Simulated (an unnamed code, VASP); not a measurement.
## One calculation of EuSb, two programs

File INCAR:

```
SYSTEM = EuSb
PREC = Accurate
ENCUT = 520
EDIFF = 1E-6
ISMEAR = 0
SIGMA = 0.05
LREAL = .FALSE.
LASPH = .TRUE.
NELM = 150
ALGO = Normal
ISIF = 2
LWAVE = .FALSE.
LCHARG = .FALSE.
ISPIN = 2
MAGMOM = 6 -6 0 0
LORBIT = 11
LMAXMIX = 6
GGA = PE
NBANDS = 34
```

Contents of KPOINTS:

```
Automatic mesh
0
G
  10 10 4
  0 0 0
```

POSCAR

```
EuSb
1.0
    4.2160831551      0.0000000000      0.0000000000
   -2.1080415775      3.6512351168      0.0000000000
    0.0000000000      0.0000000000      8.8125360016
Eu Sb
2 2
Direct
    1.0000000000      1.0000000000      0.0000000000
    1.0000000000      1.0000000000      0.5000000000
    0.6666666667      0.3333333333      0.2500000000
    0.6666666667      0.3333333333      0.7500000000
```

Input for the unnamed code:

```yaml
crystal:
  lattice:
    - [4.2160831551, 0.0, 0.0]
    - [-2.1080415775, 3.6512351168, 0.0]
    - [0.0, 0.0, 8.8125360016]
  atoms:
    - { symbol: Eu, position: [1.0, 1.0, 0.0], spin: 6.0 }
    - { symbol: Sb, position: [0.6666666667, 0.3333333333, 0.25] }
    - { symbol: Eu, position: [1.0, 1.0, 0.5], spin: -6.0 }
    - { symbol: Sb, position: [0.6666666667, 0.3333333333, 0.75] }
basis:
  ecutwfc: 420
  ecutrho_ratio: 4
kpoints:
  mp_grid: { grid: [10, 10, 4] }
hamiltonian:
  xc: pbe
scf:
  occupations: { method: gaussian, width: 0.05 }
output:
  forces: true
  stress: true
  eigenvalues: true
  populations: true
  write_density: true
  write_potential: true
  elf: true
  volumetric_format: npy
magnetization:
  spin_polarized: true
```

Alike in both runs: task single point; functional PBE; k mesh 10 × 10 × 4; occupations gaussian, width 0.05 eV; collinear spin.

```csv
,VASP,unnamed code
version,VASP 6.6.1,unnamed code
potentials or method,"VASP PAW PBE potentials, release 64 (Eu, Sb)","scalar-relativistic, plane waves, PAW"
plane-wave cutoff (eV),520,420
valence electrons in the cell,44,64
```

VASP gave:

- gap on the k mesh at the Fermi level (eV): none
- pressure (GPa): -0.2
- net moment per atom (μB): 0.00
- size of the moment on the site where the two differ most (μB): 6.52

Question: Estimate the unnamed code's values.

Answer: gap on the k mesh at the Fermi level (eV): none; pressure (GPa): -0.1; net moment per atom (μB): 0.00; size of the moment on the site where the two differ most (μB): 6.74.

Site moments also hang on the region over which each program counts them. A gap of «none» marks a metal or a gap that the smearing closes. With one functional, cell and mesh, what is left measures potentials, basis and numerics. VASP's potentials hold 44 valence electrons a cell and the unnamed code's 64, so a difference there can come from the potentials and not from the codes. The unnamed code's warnings: given moment on shells.

Neither program's run includes spin-orbit coupling.

Time and hardware:

|  | unnamed code | VASP |
| --- | --- | --- |
| wall time | 32 s | not given |
| run on | 2 threads | 1 core |
| processor | Arm Neoverse V1 | Intel Xeon 8259CL |
| launch command | `dft run input.yaml --threads 2 --pin off --max-ram 2662MiB --backend cpu --events-out ev --progress --plain --runs-dir out` | `mpirun -np 1 vasp_std > vasp.out` |

Each time is that of a single run on a shared host, so it is rough. A run may also have computed things that aren't shown. The unnamed code was a development build.
